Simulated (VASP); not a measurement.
Crystal: CsCl (CsCl type).

```
Cs Cl
1.0
     4.20000    0.00000    0.00000
     0.00000    4.20000    0.00000
     0.00000    0.00000    4.20000
Cs Cl
1 1
Cartesian
  0.0346 0.0346 0.0346
  2.1000 2.1000 2.1000
```

Base run:

- Program: VASP 6.6.1
- Functional: HSE06
- Potentials or basis: VASP PAW PBE potentials, release 64 (Cs_sv, Cl)
- Cutoff: 520 eV
- k mesh: 4 × 4 × 4
- Occupations: fermi-dirac, width 0.05 eV
- Spin: no spin polarisation

Its results: band gap on the k mesh 6.32 eV; pressure -0.3 GPa; largest force 0.036 eV/Å.

Task: The run is repeated on the same cell with these changes: functional from HSE06 to PBE. What comes out?

Result: Band gap on the k mesh 5.02 eV; pressure 0.1 GPa; largest force 0.036 eV/Å.

Caveats: spin-orbit coupling is left out, which moves the levels of the heavy elements; the PAW data sets were made with another functional, which shifts forces and pressure a little (at least some runs).

Wall time of the runs with 2 atoms in the input: PBE single point, 4.4 s; HSE06 single point, 2.6 min. They ran on one MPI rank of Intel Xeon 6975P-C (Granite Rapids). The times give a sense of scale, and aren't a controlled comparison. The hosts were shared with other jobs, which can slow a run.
